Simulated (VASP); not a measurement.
# CuSn2 (I4/mmm) in VASP: single point with PBE

Aim: the single point of CuSn2 with PBE.

All numbers are computed with VASP 6.6.1; they aren't measurements. Logs are shortened: lines on timing, memory, paths and dates and some standing lists are left out, and cuts for length are marked.

### 1 The cell of the first run

Symmetry: I4/mmm, No. 139, tetragonal system. The conventional cell has a = 2.836 Å, b = 2.836 Å, c = 9.847 Å, α = 90.00°, β = 90.00°, γ = 90.00°. Within 3.4 Å of Cu (site symmetry 4/mmm) lie 10 Sn at 2.55 to 3.35 Å and 4 Cu at 2.84 Å. Sn (site symmetry 4mm) has 5 Cu at 2.55 to 3.35 Å and 9 Sn at 2.68 to 3.15 Å within 3.4 Å.

### 2 Single point, PBE

Contents of INCAR:

```
SYSTEM = CuSn2
PREC = Accurate
ENCUT = 600
EDIFF = 1E-6
ISMEAR = 0
SIGMA = 0.1
LREAL = .False.
LASPH = .True.
NELM = 120
ALGO = Normal
ISIF = 2
LWAVE = .False.
LCHARG = .False.
GGA = PE
NBANDS = 26
GGA_COMPAT = .False.
```

Contents of KPOINTS:

```
Automatic mesh
0
Gamma
  8 8 8
  0 0 0
```

Contents of POSCAR:

```
CuSn2
1.0
   -1.4177777593      1.4177777593      4.9233921992
    1.4177777593     -1.4177777593      4.9233921992
    1.4177777593      1.4177777593     -4.9233921992
Cu Sn
1 2
Direct
    0.0000000000      0.0000000000      0.0000000000
    0.3400000000      0.3400000000      0.0000000000
    0.6600000000      0.6600000000      0.0000000000
```

Potentials or basis: VASP PAW PBE potentials, release 64 (Cu, Sn_d).

Run with:

```
$ cat potpaw_PBE.64/Cu/POTCAR potpaw_PBE.64/Sn_d/POTCAR > POTCAR
$ mpirun -np 1 vasp_std > vasp.out
```

OUTCAR:

```text
SYSTEM = CuSn2
   PREC = Accurate
   ENCUT = 600
   EDIFF = 1E-6
   ISMEAR = 0
   LREAL = .False.
   LASPH = .True.
   NELM = 120
   ISIF = 2
   GGA = PE

 ion  position               nearest neighbor table
   1  0.000  0.000  0.000-   3 2.55   3 2.55   3 2.55   2 2.55   2 2.55   2 2.55   3 2.55   2 2.55

   2  0.340  0.340  0.000-   1 2.55   1 2.55   1 2.55   1 2.55   3 2.68   3 2.68   3 2.68   3 2.68
                             3 3.15
   3  0.660  0.660  0.000-   1 2.55   1 2.55   1 2.55   1 2.55   2 2.68   2 2.68   2 2.68   2 2.68
                             2 3.15

  LATTYP: Found a body centered tetragonal cell.
 ALAT       =     2.8355555186
 C/A-ratio  =     3.4726120980

  Lattice vectors:

 A1 = (  -1.4177777593,   1.4177777593,   4.9233921992)
 A2 = (   1.4177777593,  -1.4177777593,   4.9233921992)
 A3 = (   1.4177777593,   1.4177777593,  -4.9233921992)

Analysis of symmetry for initial positions (statically):
=====================================================================
 Subroutine PRICEL returns:
 Original cell was already a primitive cell.

 Routine SETGRP: Setting up the symmetry group for a
 body centered tetragonal supercell.

 Subroutine GETGRP returns: Found 16 space group operations
 (whereof 16 operations were pure point group operations)
 out of a pool of 16 trial point group operations.

The static configuration has the point symmetry D_4h.

Analysis of symmetry for dynamics (positions and initial velocities):
=====================================================================
 Subroutine PRICEL returns:
 Original cell was already a primitive cell.

 Routine SETGRP: Setting up the symmetry group for a
 body centered tetragonal supercell.

 Subroutine GETGRP returns: Found 16 space group operations
 (whereof 16 operations were pure point group operations)
 out of a pool of 16 trial point group operations.

The dynamic configuration has the point symmetry D_4h.

 Subroutine INISYM returns: Found 16 space group operations
 (whereof 16 operations are pure point group operations),
 and found     1 'primitive' translations

----------------------------------------------------------------------------------------

                                     Primitive cell

  volume of cell :      39.5859

  direct lattice vectors                    reciprocal lattice vectors
    -1.417777759  1.417777759  4.923392199     0.000000000  0.352664581  0.101555996
     1.417777759 -1.417777759  4.923392199     0.352664581  0.000000000  0.101555996
     1.417777759  1.417777759 -4.923392199     0.352664581  0.352664581  0.000000000

  length of vectors
     5.316011503  5.316011503  5.316011503     0.366995814  0.366995814  0.498743034

  position of ions in fractional coordinates (direct lattice)
     0.000000000  0.000000000  0.000000000
     0.340000000  0.340000000  0.000000000
     0.660000000  0.660000000  0.000000000

  ion indices of the primitive-cell ions
   primitive index   ion index
                 1           1
                 2           2
                 3           3

----------------------------------------------------------------------------------------

 KPOINTS: Automatic mesh

Automatic generation of k-mesh.
 Grid dimensions read from file:
 generate k-points for:    8    8    8

 Generating k-lattice:

  Cartesian coordinates                     Fractional coordinates (reciprocal lattice)
     0.000000000  0.044083073  0.012694500     0.125000000  0.000000000  0.000000000
     0.044083073  0.000000000  0.012694500     0.000000000  0.125000000  0.000000000
     0.044083073  0.044083073  0.000000000     0.000000000  0.000000000  0.125000000

  Length of vectors
     0.045874477  0.045874477  0.062342879

  Shift w.r.t. Gamma in fractional coordinates (k-lattice)
     0.000000000  0.000000000  0.000000000

 Subroutine IBZKPT returns following result:
 ===========================================

 Found     59 irreducible k-points:

 Following reciprocal coordinates:
            Coordinates               Weight
  0.000000  0.000000  0.000000      1.000000
  0.125000 -0.000000  0.000000      8.000000
  0.250000 -0.000000  0.000000      8.000000
  0.375000 -0.000000  0.000000      8.000000
  0.500000 -0.000000  0.000000      4.000000
  0.125000  0.125000  0.000000      8.000000
[... 16 lines left out ...]
  0.250000  0.125000  0.125000     16.000000
  0.375000  0.125000  0.125000      8.000000
 [... further k-points ...]
   k-points           NKPTS =     59   k-points in BZ     NKDIM =     59   number of bands    NBANDS=     26
   number of dos      NEDOS =    301   number of ions     NIONS =      3
   total plane-waves  NPLWV =  74088
   dimension x,y,z NGX =    42 NGY =   42 NGZ =   42
   dimension x,y,z NGXF=    84 NGYF=   84 NGZF=   84
   ions per type =               1   2
   NGX,Y,Z   is equivalent  to a cutoff of  13.13, 13.13, 13.13 a.u.
   NGXF,Y,Z  is equivalent  to a cutoff of  26.27, 26.27, 26.27 a.u.
 SYSTEM =  CuSn2
   PREC   = accura    normal or accurate (medium, high low for compatibility)
   ISTART =      0    job   : 0-new  1-cont  2-samecut
   ICHARG =      2    charge: 1-file 2-atom 10-const
   ISPIN  =      1    spin polarized calculation?
   LNONCOLLINEAR =      F non collinear calculations
   LSORBIT =      F    spin-orbit coupling
   LASPH  =      T    aspherical Exc in radial PAW
   ENCUT  =  600.0 eV  44.10 Ry    6.64 a.u.  10.62 10.62 10.62*2*pi/ulx,y,z
   NELM   =    120;   NELMIN=  2; NELMDL= -5     # of ELM steps
   EDIFF  = 0.1E-05   stopping-criterion for ELM
   LREAL  =      F    real-space projection
   EDIFFG = 0.1E-04   stopping-criterion for IOM
   NSW    =      0    number of steps for IOM
   IBRION =     -1    ionic relax: 0-MD 1-quasi-New 2-CG
   NFREE  =      0    steps in history (QN), initial steepest desc. (CG)
   ISIF   =      2    stress and relaxation
   ISYM   =      2    0-nonsym 1-usesym 2-fastsym
   POTIM  = 0.5000    time-step for ionic-motion
   TEBEG  =    0.0;   TEEND  =   0.0 temperature during run
   PSTRESS=    0.0 pullay stress
   NELECT =      39.0000    total number of electrons
   NUPDOWN=      -1.0000    fix difference up-down
   EMIN   =  10.00;   EMAX   =-10.00  energy-range for DOS
   EFERMI =   0.00;   METHOD = LEGACY
   ISMEAR =     0;   SIGMA  =   0.10  broadening in eV -4-tet -1-fermi 0-gaus
   EFERMI_NEDOS =   21; number of points for ismear=-14 and -15
   IALGO  =     38    algorithm
   IMIX   =      4    mixing-type and parameters
     AMIX     =   0.40;   BMIX     =  1.00
     AMIX_MAG =   1.60;   BMIX_MAG =  1.00
  volume/ion in A,a.u.               =      13.20        89.05
  Fermi-wavevector in a.u.,A,eV,Ry     =   1.628981  3.078328 36.104152  2.653580
  Thomas-Fermi vector in A             =   2.721523
   LORBIT       =      0    0 simple, 1 ext, 2 COOP (PROOUT), +10 PAW based schemes
   GGA     = PE    functional components
   LHFCALC =     F    Hartree Fock is set to
   AEXX    =    0.0000 exact exchange contribution
   IVDW    =     0    specifies the selected vdW correction
   LEPSILON=     F    determine dielectric tensor
   LRPA    =     F    only Hartree local field effects (RPA)
 non-spin polarized calculation
 Gauss-broadening in eV      SIGMA  =   0.10
  energy-cutoff  :      600.00
  volume of cell :       39.59
 maximum number of plane-waves:      1355
   NGX = 21   NGY = 21   NGZ = 21

 number of electron      39.0000003 magnetization

 Free energy of the ion-electron system (eV)
  ---------------------------------------------------
  ext. energy  EPLUGINS =         0.00000000
  ---------------------------------------------------
  free energy    TOTEN  =        -5.30311180 eV

  energy without entropy =       -5.29504233  energy(sigma->0) =       -5.29907706

 E-fermi :  16.5763     XC(G=0): -13.6087

 val. band max:       16.5709453840   @ k =  -0.2500   0.1250  -0.0000
 cond. band min:      16.5809432311   @ k =   0.2500  -0.0000   0.0000
 fundamental gap:      0.0099978472
 Fermi energy:        16.5762583571

 k-point     1 :       0.0000    0.0000    0.0000
  band No.  band energies     occupation
      1      -6.7706      2.00000
      2      -6.4788      2.00000
      3      -6.3339      2.00000
      4      -6.2108      2.00000
      5      -6.2108      2.00000
      6      -6.0046      2.00000
[... 18 lines left out ...]
     25      26.2023      0.00000
     26      26.6411      0.00000

 k-point     2 :       0.1250   -0.0000    0.0000
  band No.  band energies     occupation
      1      -6.7096      2.00000
      2      -6.4239      2.00000
      3      -6.2945      2.00000
      4      -6.2190      2.00000
      5      -6.2107      2.00000
      6      -6.0109      2.00000
[... 18 lines left out ...]
     25      26.8239      0.00000
     26      27.7114      0.00000

 k-point     3 :       0.2500   -0.0000    0.0000
  band No.  band energies     occupation
      1      -6.6075      2.00000
      2      -6.3260      2.00000
      3      -6.2665      2.00000
      4      -6.2239      2.00000
      5      -6.1438      2.00000
      6      -6.1296      2.00000
[... 18 lines left out ...]
     25      26.2625      0.00000
     26      26.8628      0.00000

 k-point     4 :       0.3750   -0.0000    0.0000
  band No.  band energies     occupation
      1      -6.5367      2.00000
      2      -6.3612      2.00000
      3      -6.2738      2.00000
      4      -6.2603      2.00000
      5      -6.2285      2.00000
      6      -6.1057      2.00000
[... 18 lines left out ...]
     25      26.0146      0.00000
     26      26.9427      0.00000

 k-point     5 :       0.5000   -0.0000    0.0000
  band No.  band energies     occupation
      1      -6.4823      2.00000
      2      -6.4458      2.00000
      3      -6.2843      2.00000
      4      -6.2634      2.00000
      5      -6.2200      2.00000
      6      -6.1944      2.00000
[... 18 lines left out ...]
     25      26.1249      0.00000
     26      26.2957      0.00000

 k-point     6 :       0.1250    0.1250    0.0000
  band No.  band energies     occupation
      1      -6.6411      2.00000
      2      -6.3975      2.00000
      3      -6.2521      2.00000
      4      -6.2339      2.00000
      5      -6.1941      2.00000
      6      -6.0851      2.00000
[... 427 lines left out ...]
 k-point    21 :       0.5000    0.5000    0.0000
  band No.  band energies     occupation
      1      -6.6919      2.00000
      2      -6.6387      2.00000
      3      -6.5611      2.00000
      4      -6.5125      2.00000
      5      -5.7613      2.00000
      6      -5.7509      2.00000
[... 18 lines left out ...]
     25      19.2361      0.00000
     26      23.7292      0.00000

 k-point    22 :       0.1250    0.1250    0.1250
  band No.  band energies     occupation
      1      -6.5053      2.00000
      2      -6.3898      2.00000
      3      -6.3172      2.00000
      4      -6.1177      2.00000
      5      -6.0883      2.00000
      6      -6.0200      2.00000
[... 18 lines left out ...]
     25      25.9776      0.00000
     26      27.2608      0.00000

 k-point    23 :       0.2500    0.1250    0.1250
  band No.  band energies     occupation
      1      -6.5475      2.00000
      2      -6.5086      2.00000
      3      -6.3600      2.00000
      4      -6.2317      2.00000
      5      -6.0299      2.00000
      6      -5.9481      2.00000
[... 18 lines left out ...]
     25      24.8982      0.00000
     26      25.8735      0.00000

 k-point    24 :       0.3750    0.1250    0.1250
  band No.  band energies     occupation
      1      -6.5713      2.00000
      2      -6.5495      2.00000
      3      -6.3512      2.00000
      4      -6.3343      2.00000
      5      -6.0078      2.00000
      6      -5.9514      2.00000
[... 18 lines left out ...]
     25      22.1157      0.00000
     26      25.6659      0.00000

 [... further k-points ...]

------------------------ aborting loop because EDIFF is reached ----------------------------------------

  FORCE on cell =-STRESS in cart. coord.  units (eV):
  Direction    XX          YY          ZZ          XY          YZ          ZX
  --------------------------------------------------------------------------------------
  -------------------------------------------------------------------------------------
  Total       25.7661381     25.7661381     28.8810400      0.0000000      0.0000000      0.0000000
  in kB     1042.8435733   1042.8435733   1168.9142877      0.0000000      0.0000000      0.0000000
  external PRESSURE =    1084.8671447 kB  Pullay stress =       0.0000000 kB

 VOLUME and BASIS-vectors are now :
 -----------------------------------------------------------------------------
  energy-cutoff  :      600.00
  volume of cell :       39.59
      direct lattice vectors                 reciprocal lattice vectors
    -1.417777759  1.417777759  4.923392199     0.000000000  0.352664581  0.101555996
     1.417777759 -1.417777759  4.923392199     0.352664581  0.000000000  0.101555996
     1.417777759  1.417777759 -4.923392199     0.352664581  0.352664581  0.000000000

 POSITION                                       TOTAL-FORCE (eV/Angst)
 -----------------------------------------------------------------------------------
      0.00000      0.00000      0.00000        -0.000000     -0.000000      0.000000
      0.00000      0.00000      3.34791        -0.000000     -0.000000      3.881683
      0.00000      0.00000      6.49888         0.000000      0.000000     -3.881683
 -----------------------------------------------------------------------------------
    total drift:                                0.000000      0.000000     -0.000000

  FREE ENERGIE OF THE ION-ELECTRON SYSTEM (eV)
  ---------------------------------------------------
  free  energy   TOTEN  =        -5.3031117973 eV

  energy  without entropy=       -5.2950423305  energy(sigma->0) =       -5.29907706
```

Wall time 3.8 min (1 thread of Intel Xeon (Emerald Rapids), shared host); peak memory 0.29 GiB.

What came out:

```yaml
Free_energy: -5.3031 eV
Pressure: 108.5 GPa
Largest_force: 3.882 eV/Å
Band_gap_on_the_k_mesh: zero (an odd number of electrons rules out a gap without spin polarisation)
```

Forces on the atoms (eV/Å):
```
Cu   0.000  0.000  0.000
Sn   0.000  0.000  3.882
Sn   0.000  0.000 -3.882
```

Stress tensor (GPa, compression positive):
```
104.28   0.00   0.00
  0.00 104.28   0.00
  0.00   0.00 116.89
```

Caveat: the stress differs along the axes, from 104 to 117 GPa; spin-orbit coupling is left out, which moves the levels of the heavy elements; forces of over 1 eV/Å act on the atoms, so gaps and moduli don't describe the material at rest.
